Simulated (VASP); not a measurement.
A run of VASP 6.6.1:

File INCAR:

```
SYSTEM = SnO2
PREC     = Accurate       ! precision mode
ENCUT    = 600            ! plane-wave cutoff, eV
EDIFF    = 1E-6           ! SCF threshold, eV
ISMEAR   = 1              ! smearing method
SIGMA    = 0.01           ! smearing width, eV
LREAL    = .FALSE.        ! projectors in reciprocal space
LASPH    = .TRUE.         ! aspherical terms in the spheres
NELM     = 120            ! most SCF steps
ALGO     = Normal         ! electronic algorithm
ISIF     = 2              ! what is computed and relaxed
LWAVE    = .FALSE.        ! write WAVECAR
LCHARG   = .TRUE.         ! write CHGCAR
GGA      = CA             ! functional
LELF     = .TRUE.         ! ELF
LVHAR    = .TRUE.       
NBANDS   = 20             ! bands
GGA_COMPAT= .FALSE.
```

The input KPOINTS:

```
regular mesh
0
G
  8 8 8
  0 0 0
```

POSCAR

```
SnO2
1.0
    1.6591140801      0.9578898799      4.9253391359
   -1.6591140801      0.9578898799      4.9253391359
    0.0000000000     -1.9157797597      4.9253391359
Sn O
1 2
Direct
    0.5000000000      0.5000000000      0.5000000000
    0.2371700000      0.2371700000      0.2371700000
    0.7628300000      0.7628300000      0.7628300000
```

Potentials or basis: VASP PAW LDA potentials, release 64 (Sn_d, O).

Launch:

```console
$ cat potpaw_LDA.64/Sn_d/POTCAR potpaw_LDA.64/O/POTCAR > POTCAR
$ mpirun -np 1 vasp_std > vasp.out
```

Hardware: 1 thread of Intel(R) Xeon(R) Processor (Emerald Rapids) (shared host).

Question: How long does it take, and how much memory?

Answer: Wall time 110 s on 1 thread of Intel(R) Xeon(R) Processor (Emerald Rapids) (shared host), peak memory 0.25 GiB. Counts: scf iterations 13, k points 65.
